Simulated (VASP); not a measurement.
# NbC in VASP: a series of runs

The runs below take NbC through single point, with PBE.

All numbers are computed with VASP 6.6.1; they aren't measurements. Logs are shortened: lines on timing, memory, paths and dates and some standing lists are left out, and cuts for length are marked.

## (1) The cell of the first run

The typed cell holds 2 atoms: a = 3.188 Å, b = 3.188 Å, c = 3.188 Å, α = 60.00°, β = 60.00°, γ = 60.00°.

## (2) Single point, PBE

Input file INCAR:

```
ALGO = Normal
EDIFF = 1E-6
ENCUT = 520
GGA = PE
GGA_COMPAT = F
ISIF = 2
ISMEAR = 0
LASPH = T
LCHARG = T
LELF = T
LREAL = F
LVHAR = T
LWAVE = F
NBANDS = 16
NELM = 120
PREC = Accurate
SIGMA = 0.1
```

Input file KPOINTS:

```
k-points
0
Gamma
  4 4 4
```

Input file POSCAR:

```
NbC
1.0
    0.0000000000      2.2540454612      2.2540454612
    2.2540454612      0.0000000000      2.2540454612
    2.2540454612      2.2540454612      0.0000000000
Nb C
1 1
Direct
    0.0001122426     -0.0000141967      0.0002848212
    0.4991334555      0.5001085912      0.4977963042
```

Potentials or basis: VASP PAW PBE potentials, release 64 (Nb_sv, C).

Started as:

```bash
> cat potpaw_PBE.64/Nb_sv/POTCAR potpaw_PBE.64/C/POTCAR > POTCAR
> mpirun -np 1 vasp_std > vasp.out
```

OUTCAR:

```text
EDIFF = 1E-6
   ENCUT = 520
   GGA = PE
   ISIF = 2
   ISMEAR = 0
   LASPH = T
   LREAL = F
   NELM = 120
   PREC = Accurate

 ion  position               nearest neighbor table
   1  0.000  1.000  0.000-   2 2.25   2 2.25   2 2.25   2 2.26   2 2.26   2 2.26
   2  0.499  0.500  0.498-   1 2.25   1 2.25   1 2.25   1 2.26   1 2.26   1 2.26

  LATTYP: Found a face centered cubic cell.
 ALAT       =     4.5080909224

  Lattice vectors:

 A1 = (   0.0000000000,   2.2540454612,   2.2540454612)
 A2 = (   2.2540454612,   0.0000000000,   2.2540454612)
 A3 = (   2.2540454612,   2.2540454612,   0.0000000000)

Analysis of symmetry for initial positions (statically):
=====================================================================
 Subroutine PRICEL returns:
 Original cell was already a primitive cell.

 Routine SETGRP: Setting up the symmetry group for a
 face centered cubic supercell.

 Subroutine GETGRP returns: Found  1 space group operations
 (whereof  1 operations were pure point group operations)
 out of a pool of 48 trial point group operations.

The static configuration has the point symmetry C_1 .

Analysis of symmetry for dynamics (positions and initial velocities):
=====================================================================
 Subroutine PRICEL returns:
 Original cell was already a primitive cell.

 Routine SETGRP: Setting up the symmetry group for a
 face centered cubic supercell.

 Subroutine GETGRP returns: Found  1 space group operations
 (whereof  1 operations were pure point group operations)
 out of a pool of 48 trial point group operations.

The dynamic configuration has the point symmetry C_1 .

 Subroutine INISYM returns: Found  1 space group operations
 (whereof  1 operations are pure point group operations),
 and found     1 'primitive' translations

----------------------------------------------------------------------------------------

                                     Primitive cell

  volume of cell :      22.9044

  direct lattice vectors                    reciprocal lattice vectors
     0.000000000  2.254045461  2.254045461    -0.221823388  0.221823388  0.221823388
     2.254045461  0.000000000  2.254045461     0.221823388 -0.221823388  0.221823388
     2.254045461  2.254045461  0.000000000     0.221823388  0.221823388 -0.221823388

  length of vectors
     3.187701661  3.187701661  3.187701661     0.384209378  0.384209378  0.384209378

  position of ions in fractional coordinates (direct lattice)
     0.000112243  0.999985803  0.000284821
     0.499133456  0.500108591  0.497796304

  ion indices of the primitive-cell ions
   primitive index   ion index
                 1           1
                 2           2

----------------------------------------------------------------------------------------

 KPOINTS: k-points

Automatic generation of k-mesh.
 Grid dimensions read from file:
 generate k-points for:    4    4    4

 Generating k-lattice:

  Cartesian coordinates                     Fractional coordinates (reciprocal lattice)
    -0.055455847  0.055455847  0.055455847     0.250000000  0.000000000  0.000000000
     0.055455847 -0.055455847  0.055455847     0.000000000  0.250000000  0.000000000
     0.055455847  0.055455847 -0.055455847     0.000000000  0.000000000  0.250000000

  Length of vectors
     0.096052344  0.096052344  0.096052344

  Shift w.r.t. Gamma in fractional coordinates (k-lattice)
     0.000000000  0.000000000  0.000000000

 Subroutine IBZKPT returns following result:
 ===========================================

 Found     36 irreducible k-points:

 Following reciprocal coordinates:
            Coordinates               Weight
  0.000000  0.000000  0.000000      1.000000
  0.250000  0.000000  0.000000      2.000000
  0.000000  0.250000  0.000000      2.000000
  0.000000  0.000000  0.250000      2.000000
  0.250000  0.250000  0.250000      2.000000
  0.500000  0.000000  0.000000      1.000000
[... 16 lines left out ...]
  0.250000  0.500000  0.500000      2.000000
  0.500000  0.000000  0.250000      2.000000
 [... further k-points ...]
   k-points           NKPTS =     36   k-points in BZ     NKDIM =     36   number of bands    NBANDS=     16
   number of dos      NEDOS =    301   number of ions     NIONS =      2
   total plane-waves  NPLWV =  13824
   dimension x,y,z NGX =    24 NGY =   24 NGZ =   24
   dimension x,y,z NGXF=    48 NGYF=   48 NGZF=   48
   ions per type =               1   1
   NGX,Y,Z   is equivalent  to a cutoff of  12.52, 12.52, 12.52 a.u.
   NGXF,Y,Z  is equivalent  to a cutoff of  25.03, 25.03, 25.03 a.u.
 SYSTEM =  unknown system
   PREC   = accura    normal or accurate (medium, high low for compatibility)
   ISTART =      0    job   : 0-new  1-cont  2-samecut
   ICHARG =      2    charge: 1-file 2-atom 10-const
   ISPIN  =      1    spin polarized calculation?
   LNONCOLLINEAR =      F non collinear calculations
   LSORBIT =      F    spin-orbit coupling
   LASPH  =      T    aspherical Exc in radial PAW
   ENCUT  =  520.0 eV  38.22 Ry    6.18 a.u.   5.93  5.93  5.93*2*pi/ulx,y,z
   NELM   =    120;   NELMIN=  2; NELMDL= -5     # of ELM steps
   EDIFF  = 0.1E-05   stopping-criterion for ELM
   LREAL  =      F    real-space projection
   EDIFFG = 0.1E-04   stopping-criterion for IOM
   NSW    =      0    number of steps for IOM
   IBRION =     -1    ionic relax: 0-MD 1-quasi-New 2-CG
   NFREE  =      0    steps in history (QN), initial steepest desc. (CG)
   ISIF   =      2    stress and relaxation
   ISYM   =      2    0-nonsym 1-usesym 2-fastsym
   POTIM  = 0.5000    time-step for ionic-motion
   TEBEG  =    0.0;   TEEND  =   0.0 temperature during run
   PSTRESS=    0.0 pullay stress
   NELECT =      17.0000    total number of electrons
   NUPDOWN=      -1.0000    fix difference up-down
   EMIN   =  10.00;   EMAX   =-10.00  energy-range for DOS
   EFERMI =   0.00;   METHOD = LEGACY
   ISMEAR =     0;   SIGMA  =   0.10  broadening in eV -4-tet -1-fermi 0-gaus
   EFERMI_NEDOS =   21; number of points for ismear=-14 and -15
   IALGO  =     38    algorithm
   IMIX   =      4    mixing-type and parameters
     AMIX     =   0.40;   BMIX     =  1.00
     AMIX_MAG =   1.60;   BMIX_MAG =  1.00
  volume/ion in A,a.u.               =      11.45        77.28
  Fermi-wavevector in a.u.,A,eV,Ry     =   1.482240  2.801027 29.892473  2.197035
  Thomas-Fermi vector in A             =   2.596050
   LORBIT       =      0    0 simple, 1 ext, 2 COOP (PROOUT), +10 PAW based schemes
   GGA     = PE    functional components
   LHFCALC =     F    Hartree Fock is set to
   AEXX    =    0.0000 exact exchange contribution
   IVDW    =     0    specifies the selected vdW correction
   LEPSILON=     F    determine dielectric tensor
   LRPA    =     F    only Hartree local field effects (RPA)
 non-spin polarized calculation
 Gauss-broadening in eV      SIGMA  =   0.10
  energy-cutoff  :      520.00
  volume of cell :       22.90
 maximum number of plane-waves:       636
   NGX = 11   NGY = 11   NGZ = 11

 number of electron      16.9999998 magnetization

 Free energy of the ion-electron system (eV)
  ---------------------------------------------------
  ext. energy  EPLUGINS =         0.00000000
  ---------------------------------------------------
  free energy    TOTEN  =       -20.37850215 eV

  energy without entropy =      -20.36910191  energy(sigma->0) =      -20.37380203

 E-fermi :  11.9969     XC(G=0): -12.9539

 val. band max:       11.8947907324   @ k =   0.2500   0.2500  -0.2500
 cond. band min:      12.0364450918   @ k =   0.0000   0.0000   0.0000
 fundamental gap:      0.1416543594
 Fermi energy:        11.9968885940

 k-point     1 :       0.0000    0.0000    0.0000
  band No.  band energies     occupation
      1     -43.6829      2.00000
      2     -19.4006      2.00000
      3     -19.4004      2.00000
      4     -19.4003      2.00000
      5      -1.0843      2.00000
      6      10.8986      2.00000
[... 8 lines left out ...]
     15      22.1785      0.00000
     16      33.9412      0.00000

 k-point     2 :       0.2500    0.0000    0.0000
  band No.  band energies     occupation
      1     -43.6359      2.00000
      2     -19.7920      2.00000
      3     -19.4386      2.00000
      4     -19.4384      2.00000
      5       0.2893      2.00000
      6       7.6336      2.00000
[... 8 lines left out ...]
     15      24.5760      0.00000
     16      29.0501      0.00000

 k-point     3 :       0.0000    0.2500    0.0000
  band No.  band energies     occupation
      1     -43.6359      2.00000
      2     -19.7920      2.00000
      3     -19.4386      2.00000
      4     -19.4384      2.00000
      5       0.2893      2.00000
      6       7.6335      2.00000
[... 8 lines left out ...]
     15      24.5761      0.00000
     16      29.0499      0.00000

 k-point     4 :       0.0000    0.0000    0.2500
  band No.  band energies     occupation
      1     -43.6359      2.00000
      2     -19.7920      2.00000
      3     -19.4386      2.00000
      4     -19.4384      2.00000
      5       0.2893      2.00000
      6       7.6338      2.00000
[... 8 lines left out ...]
     15      24.5757      0.00000
     16      29.0505      0.00000
[... 324 lines left out ...]
 k-point    22 :      -0.2500    0.2500   -0.2500
  band No.  band energies     occupation
      1     -43.5730      2.00000
      2     -20.0125      2.00000
      3     -19.6788      2.00000
      4     -19.5693      2.00000
      5       1.2056      2.00000
      6       6.5444      2.00000
[... 8 lines left out ...]
     15      24.4532      0.00000
     16      26.4047      0.00000

 k-point    23 :       0.2500    0.5000    0.5000
  band No.  band energies     occupation
      1     -43.5730      2.00000
      2     -20.0125      2.00000
      3     -19.6788      2.00000
      4     -19.5692      2.00000
      5       1.2056      2.00000
      6       6.5436      2.00000
[... 8 lines left out ...]
     15      24.4526      0.00000
     16      26.4040      0.00000

 k-point    24 :       0.5000    0.0000    0.2500
  band No.  band energies     occupation
      1     -43.5730      2.00000
      2     -20.0125      2.00000
      3     -19.6788      2.00000
      4     -19.5693      2.00000
      5       1.2056      2.00000
      6       6.5443      2.00000
[... 8 lines left out ...]
     15      24.4529      0.00000
     16      26.4039      0.00000

 [... further k-points ...]

------------------------ aborting loop because EDIFF is reached ----------------------------------------

  FORCE on cell =-STRESS in cart. coord.  units (eV):
  Direction    XX          YY          ZZ          XY          YZ          ZX
  --------------------------------------------------------------------------------------
  -------------------------------------------------------------------------------------
  Total       -0.4953811     -0.4887934     -0.5003154     -0.0061049     -0.0021812     -0.0014949
  in kB      -34.6522984    -34.1914798    -34.9974515     -0.4270394     -0.1525795     -0.1045704
  external PRESSURE =     -34.6137432 kB  Pullay stress =       0.0000000 kB

 VOLUME and BASIS-vectors are now :
 -----------------------------------------------------------------------------
  energy-cutoff  :      520.00
  volume of cell :       22.90
      direct lattice vectors                 reciprocal lattice vectors
     0.000000000  2.254045461  2.254045461    -0.221823388  0.221823388  0.221823388
     2.254045461  0.000000000  2.254045461     0.221823388 -0.221823388  0.221823388
     2.254045461  2.254045461  0.000000000     0.221823388  0.221823388 -0.221823388

 POSITION                                       TOTAL-FORCE (eV/Angst)
 -----------------------------------------------------------------------------------
      2.25466      0.00089      2.25427        -0.034675     -0.049255     -0.012850
      2.24932      2.24712      2.25234         0.034675      0.049255      0.012850
 -----------------------------------------------------------------------------------
    total drift:                               -0.000052     -0.000095     -0.000022

  FREE ENERGIE OF THE ION-ELECTRON SYSTEM (eV)
  ---------------------------------------------------
  free  energy   TOTEN  =       -20.3785021525 eV

  energy  without entropy=      -20.3691019088  energy(sigma->0) =      -20.37380203
```

Run time: 22 s. Hardware: 1 thread of Intel Xeon 8259CL, shared host; peak memory 0.14 GiB.

Results:

```yaml
Free_energy: -20.3785 eV
Pressure: -3.5 GPa
Largest_force: 0.062 eV/Å
Band_gap_on_the_k_mesh: zero (an odd number of electrons rules out a gap without spin polarisation)
```

Forces on the atoms (eV/Å):
```
Nb  -0.035 -0.049 -0.013
C    0.035  0.049  0.013
```

Caveat: the k points lie up to 0.60 Å⁻¹ apart, too coarse for converged energies and pressures of a metal; an odd number of electrons without spin polarisation forces a metal; a magnetic or distorted state may lie lower.

(Part 1 of 2 ends here.)

The gap in the log of VASP goes by the Fermi energy; the results here count the filled bands.